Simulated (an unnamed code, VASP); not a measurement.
# Two plane-wave programs on InSb

```
In Sb
1.0
     4.64532    0.00000    0.00000
    -2.32266    4.02297    0.00000
     0.00000    0.00000   19.04912
In Sb
2 2
Cartesian
  0.0000 2.6820 5.2746
  -2.3227 4.0230 10.0691
  2.3227 1.3410 4.5000
  0.0000 2.6820 9.2946
```

Alike in both runs: task single point; functional PBE; dispersion D3(BJ); k mesh 6 × 6 × 1; occupations gaussian, width 0.05 eV; no spin polarisation.

|  | VASP | unnamed code |
| --- | --- | --- |
| version | VASP 6.6.1 | unnamed code |
| potentials or method | VASP PAW PBE potentials, release 64 (In_d, Sb), cutoff 400 eV | scalar-relativistic, plane waves, PAW |
| valence electrons in the cell | 36 | 56 |

VASP gave:

```
gap on the k mesh at the Fermi level (eV) : 0.06
least direct gap on the mesh (eV)         : 0.06
rms of the force components (eV/Å)        : 0.113
```

**Question.** Which values does the unnamed code return?

**Answer.** gap on the k mesh at the Fermi level (eV): 0.06; least direct gap on the mesh (eV): 0.06; rms of the force components (eV/Å): 0.111.

VASP's potentials hold 36 valence electrons a cell and the unnamed code's 56, so a difference there can come from the potentials and not from the codes.

Spin-orbit coupling is off throughout.

Cost of the runs:

|  | VASP | unnamed code |
| --- | --- | --- |
| wall time | not given | 4.4 s |
| run on | 1 core | 1 thread |
| processor | Intel Xeon Platinum 8559C (Emerald Rapids) | Intel Xeon Platinum 8559C (Emerald Rapids) |
| launch command | `mpirun -np 1 vasp_std > vasp.out` | `dft run input.yaml --threads 1 --pin off --max-ram 3072MiB --backend cpu --events-out ev --progress --plain --runs-dir out` |

Each time is that of a single run on a shared host, so it is rough. A time includes anything else that the run computed. The unnamed code was a development build.
